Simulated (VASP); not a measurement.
# HfO2 (R-3m) in VASP: single point with HSE06

Aim: the single point of HfO2 with HSE06.

Everything below comes from runs of VASP 6.6.1. Logs are shortened: lines on timing, memory, paths and dates and some standing lists are left out, and cuts for length are marked.

**1. The cell of the first run**

Symmetry: R-3m, No. 166, trigonal system. Conventional cell: a = 3.648 Å, b = 3.648 Å, c = 8.560 Å, α = 90.00°, β = 90.00°, γ = 120.00°. Within 2.9 Å of Hf (site symmetry -3m) lie 8 O at 2.16 to 2.22 Å. O (site symmetry 3m) has 4 Hf at 2.16 to 2.22 Å and 6 O at 2.52 to 2.57 Å within 2.9 Å.

**2. Single point, HSE06 (epitaxial 111 strain +2.0%)**

POSCAR

```
HfO2
1.0
   -0.0725544609      2.5072115048      2.5072115048
    2.5072115048     -0.0725544609      2.5072115048
    2.5072115048      2.5072115048     -0.0725544609
Hf O
1 2
Direct
    0.0000000000      0.0000000000      0.0000000000
    0.2522285212      0.2522285212      0.2522285212
    0.7477714788      0.7477714788      0.7477714788
```

INCAR.step1

```
SYSTEM = HfO2
PREC = Accurate ; ENCUT = 520
EDIFF = 1E-5 ; ISMEAR = 0
SIGMA = 0.01 ; LREAL = .FALSE.
LASPH = .TRUE. ; NELM = 80
ALGO = Normal ; ISIF = 2
LWAVE = .TRUE. ; LCHARG = .FALSE.
GGA = PE ; NBANDS = 18
KPAR = 4
```

INCAR.step2

```
SYSTEM = HfO2
PREC = Accurate ; ENCUT = 520
EDIFF = 1E-6 ; ISMEAR = 0
SIGMA = 0.01 ; LREAL = .FALSE.
LASPH = .TRUE. ; NELM = 80
ALGO = Normal ; ISIF = 2
LWAVE = .FALSE. ; LCHARG = .FALSE.
GGA = PE ; LHFCALC = .TRUE.
HFSCREEN = 0.2079 ; PRECFOCK = Normal
ISTART = 1 ; NBANDS = 18
KPAR = 4
```

KPOINTS

```
regular mesh
0
G
  6 6 6
  0 0 0
```

Potentials or basis: VASP PAW PBE potentials, release 64 (Hf_pv, O).

Started as:

```console
$ cat potpaw_PBE.64/Hf_pv/POTCAR potpaw_PBE.64/O/POTCAR > POTCAR
$ cp INCAR.step1 INCAR
$ mpirun -np 4 vasp_std > vasp.out
$ cp INCAR.step2 INCAR
$ mpirun -np 4 vasp_std > vasp.out
```

OUTCAR:

```text
SYSTEM = HfO2
   PREC = Accurate
   ENCUT = 520
   EDIFF = 1E-6
   ISMEAR = 0
   LREAL = .FALSE.
   LASPH = .TRUE.
   NELM = 80
   ISIF = 2
   GGA = PE
   LHFCALC = .TRUE.
   HFSCREEN = 0.2079
   PRECFOCK = Normal
   ISTART = 1

 ion  position               nearest neighbor table
   1  0.000  0.000  0.000-   2 2.16   3 2.16   3 2.22   3 2.22   3 2.22   2 2.22   2 2.22   2 2.22

   2  0.252  0.252  0.252-   1 2.16   1 2.22   1 2.22   1 2.22
   3  0.748  0.748  0.748-   1 2.16   1 2.22   1 2.22   1 2.22

  LATTYP: Found a trigonal (rhomboedric) cell.
 ALAT       =     3.5464747580
 COS(alpha) =     0.4708645341

  Lattice vectors:

 A1 = (  -0.0725544609,   2.5072115048,   2.5072115048)
 A2 = (   2.5072115048,  -0.0725544609,   2.5072115048)
 A3 = (   2.5072115048,   2.5072115048,  -0.0725544609)

Analysis of symmetry for initial positions (statically):
=====================================================================
 Subroutine PRICEL returns:
 Original cell was already a primitive cell.

 Routine SETGRP: Setting up the symmetry group for a
 trigonal (rhombohedral) supercell.

 Subroutine GETGRP returns: Found 12 space group operations
 (whereof 12 operations were pure point group operations)
 out of a pool of 12 trial point group operations.

The static configuration has the point symmetry D_3d.

Analysis of symmetry for dynamics (positions and initial velocities):
=====================================================================
 Subroutine PRICEL returns:
 Original cell was already a primitive cell.

 Routine SETGRP: Setting up the symmetry group for a
 trigonal (rhombohedral) supercell.

 Subroutine GETGRP returns: Found 12 space group operations
 (whereof 12 operations were pure point group operations)
 out of a pool of 12 trial point group operations.

The dynamic configuration has the point symmetry D_3d.

 Subroutine INISYM returns: Found 12 space group operations
 (whereof 12 operations are pure point group operations),
 and found     1 'primitive' translations

----------------------------------------------------------------------------------------

                                     Primitive cell

  volume of cell :      32.8891

  direct lattice vectors                    reciprocal lattice vectors
    -0.072554461  2.507211505  2.507211505    -0.190970504  0.196661557  0.196661557
     2.507211505 -0.072554461  2.507211505     0.196661557 -0.190970504  0.196661557
     2.507211505  2.507211505 -0.072554461     0.196661557  0.196661557 -0.190970504

  length of vectors
     3.546474758  3.546474758  3.546474758     0.337374080  0.337374080  0.337374080

  position of ions in fractional coordinates (direct lattice)
     0.000000000  0.000000000  0.000000000
     0.252228521  0.252228521  0.252228521
     0.747771479  0.747771479  0.747771479

  ion indices of the primitive-cell ions
   primitive index   ion index
                 1           1
                 2           2
                 3           3

----------------------------------------------------------------------------------------

 KPOINTS: regular mesh

Automatic generation of k-mesh.
 Grid dimensions read from file:
 generate k-points for:    6    6    6

 Generating k-lattice:

  Cartesian coordinates                     Fractional coordinates (reciprocal lattice)
    -0.031828417  0.032776926  0.032776926     0.166666667 -0.000000000 -0.000000000
     0.032776926 -0.031828417  0.032776926    -0.000000000  0.166666667 -0.000000000
     0.032776926  0.032776926 -0.031828417    -0.000000000 -0.000000000  0.166666667

  Length of vectors
     0.056229013  0.056229013  0.056229013

  Shift w.r.t. Gamma in fractional coordinates (k-lattice)
     0.000000000  0.000000000  0.000000000

 Subroutine IBZKPT returns following result:
 ===========================================

 Found     32 irreducible k-points:

 Following reciprocal coordinates:
            Coordinates               Weight
  0.000000  0.000000  0.000000      1.000000
  0.166667  0.000000 -0.000000      6.000000
  0.333333  0.000000  0.000000      6.000000
  0.500000  0.000000  0.000000      3.000000
  0.166667  0.166667  0.000000      6.000000
  0.333333  0.166667  0.000000     12.000000
[... 16 lines left out ...]
  0.500000  0.500000  0.166667      6.000000
 -0.333333  0.500000  0.166667     12.000000
 [... further k-points ...]
   k-points           NKPTS =     32   k-points in BZ     NKDIM =    216   number of bands    NBANDS=     18
   number of dos      NEDOS =    301   number of ions     NIONS =      3
   total plane-waves  NPLWV =  21952
   dimension x,y,z NGX =    28 NGY =   28 NGZ =   28
   dimension x,y,z NGXF=    56 NGYF=   56 NGZF=   56
   ions per type =               1   2
   NGX,Y,Z   is equivalent  to a cutoff of  13.13, 13.13, 13.13 a.u.
   NGXF,Y,Z  is equivalent  to a cutoff of  26.25, 26.25, 26.25 a.u.
 SYSTEM =  HfO2
   PREC   = accura    normal or accurate (medium, high low for compatibility)
   ISTART =      1    job   : 0-new  1-cont  2-samecut
   ICHARG =      0    charge: 1-file 2-atom 10-const
   ISPIN  =      1    spin polarized calculation?
   LNONCOLLINEAR =      F non collinear calculations
   LSORBIT =      F    spin-orbit coupling
   LASPH  =      T    aspherical Exc in radial PAW
   ENCUT  =  520.0 eV  38.22 Ry    6.18 a.u.   6.59  6.59  6.59*2*pi/ulx,y,z
   NELM   =     80;   NELMIN=  2; NELMDL=  0     # of ELM steps
   EDIFF  = 0.1E-05   stopping-criterion for ELM
   LREAL  =      F    real-space projection
   EDIFFG = 0.1E-04   stopping-criterion for IOM
   NSW    =      0    number of steps for IOM
   IBRION =     -1    ionic relax: 0-MD 1-quasi-New 2-CG
   NFREE  =      0    steps in history (QN), initial steepest desc. (CG)
   ISIF   =      2    stress and relaxation
   ISYM   =      3    0-nonsym 1-usesym 2-fastsym
   POTIM  = 0.5000    time-step for ionic-motion
   TEBEG  =    0.0;   TEEND  =   0.0 temperature during run
   PSTRESS=    0.0 pullay stress
   NELECT =      22.0000    total number of electrons
   NUPDOWN=      -1.0000    fix difference up-down
   EMIN   =  10.00;   EMAX   =-10.00  energy-range for DOS
   EFERMI =   0.00;   METHOD = LEGACY
   ISMEAR =     0;   SIGMA  =   0.01  broadening in eV -4-tet -1-fermi 0-gaus
   EFERMI_NEDOS =   21; number of points for ismear=-14 and -15
   IALGO  =     38    algorithm
   IMIX   =      1    mixing-type and parameters
     AMIX     =   0.40;   BMIX     =  1.00
     AMIX_MAG =   1.60;   BMIX_MAG =  1.00
  volume/ion in A,a.u.               =      10.96        73.98
  Fermi-wavevector in a.u.,A,eV,Ry     =   1.431743  2.705602 27.890427  2.049889
  Thomas-Fermi vector in A             =   2.551446
   LORBIT       =      0    0 simple, 1 ext, 2 COOP (PROOUT), +10 PAW based schemes
   GGA     = PE    functional components
   LHFCALC =     T    Hartree Fock is set to
   PRECFOCK=normal    Normal, Fast or Accurate (Low or Medium for compatibility)
   ENCUT4O =  -1.0   cutoff for four orbital integrals eV
   NKREDX  =     1    reduce k-point grid by
   NKREDY  =     1    reduce k-point grid by
   NKREDZ  =     1    reduce k-point grid by
   AEXX    =    0.2500 exact exchange contribution
   HFSCREEN=    0.2079 screening length (either q_TF or 0.3 A-1)
   HFSCREENC=   0.2079 screening length for correlation (either q_TF or 0.3 A-1)
   ENCUTFOCK=  -1.0 apply spherical cutoff to Coloumb kernel
   IVDW    =     0    specifies the selected vdW correction
   LEPSILON=     F    determine dielectric tensor
   LRPA    =     F    only Hartree local field effects (RPA)
 non-spin polarized calculation
 Gauss-broadening in eV      SIGMA  =   0.01
  energy-cutoff  :      520.00
  volume of cell :       32.89
 maximum number of plane-waves:       899
 NGX is ok and might be reduce to    28
  NGX = 20; NGY = 20; NGZ = 20

 number of electron      21.9999997 magnetization

 Free energy of the ion-electron system (eV)
  ---------------------------------------------------
  ext. energy  EPLUGINS =         0.00000000
  ---------------------------------------------------
  free energy    TOTEN  =       -36.21890678 eV

  energy without entropy =      -36.21890678  energy(sigma->0) =      -36.21890678

 E-fermi :   3.2483     XC(G=0):  -9.6587

 val. band max:        3.1513685257   @ k =   0.5000   0.5000   0.0000
 cond. band min:       8.4765291958   @ k =   0.5000   0.5000   0.0000
 fundamental gap:      5.3251606701
 Fermi energy:         3.2483092602

 k-point     1 :       0.0000    0.0000    0.0000
  band No.  band energies     occupation
      1     -28.1000      2.00000
      2     -28.1000      2.00000
      3     -28.0952      2.00000
      4     -17.2350      2.00000
      5     -14.0805      2.00000
      6      -2.6102      2.00000
[... 10 lines left out ...]
     17      15.5551      0.00000
     18      18.6105      0.00000

 k-point     2 :       0.1667    0.0000   -0.0000
  band No.  band energies     occupation
      1     -28.2287      2.00000
      2     -28.1120      2.00000
      3     -28.1103      2.00000
      4     -16.8679      2.00000
      5     -14.3600      2.00000
      6      -2.3286      2.00000
[... 10 lines left out ...]
     17      15.0614      0.00000
     18      18.1425      0.00000

 k-point     3 :       0.3333    0.0000    0.0000
  band No.  band energies     occupation
      1     -28.4720      2.00000
      2     -28.1388      2.00000
      3     -28.1361      2.00000
      4     -16.1808      2.00000
      5     -14.7658      2.00000
      6      -1.7134      2.00000
[... 10 lines left out ...]
     17      14.5417      0.00000
     18      17.0600      0.00000

 k-point     4 :       0.5000    0.0000    0.0000
  band No.  band energies     occupation
      1     -28.5868      2.00000
      2     -28.1530      2.00000
      3     -28.1481      2.00000
      4     -15.9392      2.00000
      5     -14.8149      2.00000
      6      -1.4406      2.00000
[... 375 lines left out ...]
      4     -15.5659      2.00000
      5     -15.0798      2.00000
      6      -2.0891      2.00000
[... 10 lines left out ...]
     17      15.7374      0.00000
     18      18.5820      0.00000

 k-point    23 :       0.5000    0.5000    0.1667
  band No.  band energies     occupation
      1     -28.5776      2.00000
      2     -28.2707      2.00000
      3     -28.2315      2.00000
      4     -15.3887      2.00000
      5     -15.0671      2.00000
      6      -3.1071      2.00000
[... 10 lines left out ...]
     17      16.7032      0.00000
     18      18.6842      0.00000

 k-point    24 :      -0.3333    0.5000    0.1667
  band No.  band energies     occupation
      1     -28.5370      2.00000
      2     -28.3364      2.00000
      3     -28.2423      2.00000
      4     -15.3190      2.00000
      5     -15.0459      2.00000
      6      -3.0870      2.00000
[... 10 lines left out ...]
     17      17.9827      0.00000
     18      18.6841      0.00000

 [... further k-points ...]

------------------------ aborting loop because EDIFF is reached ----------------------------------------

  FORCE on cell =-STRESS in cart. coord.  units (eV):
  Direction    XX          YY          ZZ          XY          YZ          ZX
  --------------------------------------------------------------------------------------
  -------------------------------------------------------------------------------------
  Total       -1.8746701     -1.8746701     -1.8746701      0.4121862      0.4121862      0.4121862
  in kB      -91.3237267    -91.3237267    -91.3237267     20.0794706     20.0794706     20.0794706
  external PRESSURE =     -91.3237267 kB  Pullay stress =       0.0000000 kB

 VOLUME and BASIS-vectors are now :
 -----------------------------------------------------------------------------
  energy-cutoff  :      520.00
  volume of cell :       32.89
      direct lattice vectors                 reciprocal lattice vectors
    -0.072554461  2.507211505  2.507211505    -0.190970504  0.196661557  0.196661557
     2.507211505 -0.072554461  2.507211505     0.196661557 -0.190970504  0.196661557
     2.507211505  2.507211505 -0.072554461     0.196661557  0.196661557 -0.190970504

 POSITION                                       TOTAL-FORCE (eV/Angst)
 -----------------------------------------------------------------------------------
      0.00000      0.00000      0.00000         0.000000     -0.000000      0.000000
      1.24648      1.24648      1.24648        -0.025896     -0.025896     -0.025896
      3.69539      3.69539      3.69539         0.025896      0.025896      0.025896
 -----------------------------------------------------------------------------------
    total drift:                               -0.000000      0.000000     -0.000000

  FREE ENERGIE OF THE ION-ELECTRON SYSTEM (eV)
  ---------------------------------------------------
  free  energy   TOTEN  =       -36.2189067776 eV

  energy  without entropy=      -36.2189067776  energy(sigma->0) =      -36.21890678
```

It took 51 min on 4 MPI ranks of Oxide Virtual Turin-like, shared host; peak memory 0.24 GiB.

What came out:

```
Free energy            : -36.2189 eV
Pressure               : -9.1 GPa
Largest force          : 0.045 eV/Å
Band gap on the k mesh : 5.33 eV
```

Forces on the atoms (eV/Å):
```
Hf   0.000  0.000  0.000
O   -0.026 -0.026 -0.026
O    0.026  0.026  0.026
```

Stress tensor (GPa, compression positive):
```
-9.13  2.01  2.01
 2.01 -9.13  2.01
 2.01  2.01 -9.13
```

Levels at points of the mesh, in eV from the valence-band top:
| k point | band 7 | band 8 | band 9 | band 10 | band 11 | band 12 | band 13 | band 14 | band 15 | band 16 |
| --- | --- | --- | --- | --- | --- | --- | --- | --- | --- | --- |
| (0.00, 0.00, 0.00) | -5.76 | -5.61 | -0.73 | -0.62 | -0.62 | 5.45 | 5.45 | 7.33 | 12.13 | 12.13 |
| (0.50, 0.00, 0.00) | -4.53 | -3.27 | -2.93 | -2.13 | -1.86 | 6.00 | 6.39 | 8.43 | 10.66 | 10.96 |
| (0.50, 0.50, 0.00) | -3.87 | -3.65 | -1.78 | -1.48 | 0.00 | 5.33 | 7.23 | 8.12 | 9.61 | 10.07 |
| (0.50, 0.50, 0.50) | -4.60 | -3.35 | -2.92 | -1.99 | -1.99 | 6.31 | 6.31 | 9.00 | 10.76 | 11.05 |

Caveat: the cell differs from its parent crystal (epitaxial 111 strain +2.0%); the cell stands under tension; the PAW data sets were made with another functional, which shifts forces and pressure a little; spin-orbit coupling is left out, which moves the levels of the heavy elements. A k mesh can miss the band edges.
